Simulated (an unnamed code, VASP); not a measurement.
# Te: VASP beside the unnamed code

The input INCAR:

```
PREC     = Accurate       # precision mode
ENCUT    = 500            # plane-wave cutoff, eV
EDIFF    = 1E-7           # SCF threshold, eV
ISMEAR   = 0              # smearing method
SIGMA    = 0.1            # smearing width, eV
LREAL    = F              # projectors in reciprocal space
LASPH    = T              # aspherical terms in the spheres
NELM     = 120            # most SCF steps
ALGO     = Normal         # electronic algorithm
ISIF     = 3              # what is computed and relaxed
LWAVE    = F              # write WAVECAR
LCHARG   = F              # write CHGCAR
GGA      = PS             # functional
IBRION   = 2              # ionic algorithm
NSW      = 90             # ionic steps
EDIFFG   = -0.04          # ionic threshold
GGA_COMPAT= F            
NELMIN   = 4
```

Contents of KPOINTS:

```
regular mesh
0
Gamma
  6 6 4
```

File POSCAR:

```
Te
1.0
    3.7271617629      0.0000000000      0.0000000000
   -1.8635808814      3.2278167706      0.0000000000
    0.0000000000      0.0000000000      6.0493809298
Te
2
Direct
    0.3333333333      0.6666666667      0.2500000000
    0.6666666667      0.3333333333      0.7500000000
```

Input for the unnamed code:

```yaml
crystal:
  lattice:
    - [3.7271617629, 0.0, 0.0]
    - [-1.8635808814, 3.2278167706, 0.0]
    - [0.0, 0.0, 6.0493809298]
  atoms:
    - { symbol: Te, position: [0.3333333333, 0.6666666667, 0.25] }
    - { symbol: Te, position: [0.6666666667, 0.3333333333, 0.75] }
basis:
  ecutwfc: 420
kpoints:
  mp_grid: { grid: [6, 6, 4] }
hamiltonian:
  xc: pbesol
scf:
  occupations: { method: gaussian, width: 0.1 }
  lower_state_search: "off"
output:
  forces: true
  stress: true
  eigenvalues: true
relax:
  adjacent_minimum: "off"
  f_tol: 0.04
  max_steps: 70
  cell: { stress_tol: 0.4 }
```

Alike in both runs: task relaxation of cell and atoms; functional PBEsol; k mesh 6 × 6 × 4; occupations gaussian, width 0.1 eV; no spin polarisation.

|  | VASP | unnamed code |
| --- | --- | --- |
| version | VASP 6.6.1 | unnamed code |
| potentials or method | VASP PAW PBE potentials, release 64 (Te) | scalar-relativistic, plane waves, PAW |
| plane-wave cutoff (eV) | 500 | 420 |
| valence electrons in the cell | 12 | 32 |

|  | VASP | unnamed code | unnamed code less VASP |
| --- | --- | --- | --- |
| gap on the k mesh at the Fermi level, each at its own relaxed structure (eV) | none | none | - |
| relaxed volume (Å³/atom) | 28.76 | 28.81 | +0.048 |
| relaxed length of the cell vector where the two differ most in proportion (Å) | 3.847 | 3.853 | +0.0054 |

VASP's potentials were made for PBE, not for PBEsol. A gap of «none» marks a metal or a gap that the smearing closes. VASP's potentials hold 12 valence electrons a cell and the unnamed code's 32, so a difference there can come from the potentials and not from the codes.

Spin-orbit coupling is off throughout. Noted on VASP's run: the volume moved by over 15 %.
